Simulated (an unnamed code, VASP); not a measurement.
## FeO in VASP and in the unnamed code

File INCAR:

```
SYSTEM = FeO
PREC = Accurate
ENCUT = 700
EDIFF = 1E-6
ISMEAR = -1
SIGMA = 0.03
LREAL = .FALSE.
LASPH = .TRUE.
NELM = 200
ALGO = Normal
ISIF = 2
LWAVE = .FALSE.
LCHARG = .FALSE.
ISPIN = 2
MAGMOM = 4 -4 0 0
LORBIT = 11
LMAXMIX = 4
GGA = PE
NBANDS = 34
GGA_COMPAT = .FALSE.
```

File KPOINTS:

```
regular mesh
0
G
  8 5 7
  0 0 0
```

File POSCAR:

```
FeO
1.0
   -1.5176813800     -0.8762337500     -2.5157933600
    1.5176813800      0.8762337500     -5.0315867100
    1.5176813800     -2.6287012500      0.0000000000
Fe O
2 2
Direct
    0.0000000000      0.0000000000      0.0000000000
    0.0000000000      0.5000000000      0.5000000000
    0.5000000000      0.0000000000      0.5000000000
    0.5000000000      0.5000000000      0.0000000000
```

Input for the unnamed code:

```yaml
crystal:
  lattice:
    - [-1.51768138, -0.87623375, -2.51579336]
    - [1.51768138, 0.87623375, -5.03158671]
    - [1.51768138, -2.62870125, 0.0]
  atoms:
    - { symbol: Fe, position: [0.0, 0.0, 0.0], spin: 4.0 }
    - { symbol: Fe, position: [0.0, 0.5, 0.5], spin: -4.0 }
    - { symbol: O, position: [0.5, 0.0, 0.5] }
    - { symbol: O, position: [0.5, 0.5, 0.0] }
magnetization:
  spin_polarized: true
hamiltonian:
  xc: pbe
  pseudopotentials: { kind: paw }
basis:
  ecutwfc: 420
kpoints:
  mp_grid: { grid: [8, 5, 7] }
scf:
  occupations: { method: fermi_dirac, width: 0.03 }
  lower_state_search: "off"
output:
  forces: true
  stress: true
```

Alike in both runs: task single point; functional PBE; k mesh 8 × 5 × 7; occupations fermi-dirac, width 0.03 eV; collinear spin.

|  | VASP | unnamed code |
| --- | --- | --- |
| version | VASP 6.6.1 | unnamed code |
| potentials or method | VASP PAW PBE potentials, release 64 (Fe_sv, O) | PAW, plane waves, scalar-relativistic |
| plane-wave cutoff (eV) | 700 | 420 |
| valence electrons in the cell | 44 | 44 |

|  | VASP | unnamed code | unnamed code less VASP |
| --- | --- | --- | --- |
| pressure (GPa) | -0.2 | 1.0 | +1.30 |
| traceless stress, the component that is largest in VASP (GPa) | -2.41 | -2.42 | -0.007 |
| net moment per atom (μB) | 0.00 | 0.00 | 0.000 |
| size of the moment on the site where the two differ most (μB) | 3.38 | 3.35 | -0.034 |

Site moments also hang on the region over which each program counts them.

Time and hardware:

- unnamed code: 6.5 s of wall time on 2 threads of an Arm Neoverse V2, started by `dft run input.yaml --threads 2 --pin off --max-ram 5120MiB --backend cpu --events-out ev --progress --plain --runs-dir out`.

Each time is that of a single run on a host shared with other jobs, which can slow it. A run may also have computed things that aren't shown. The unnamed code was a development build. These times show the scale of the cost.
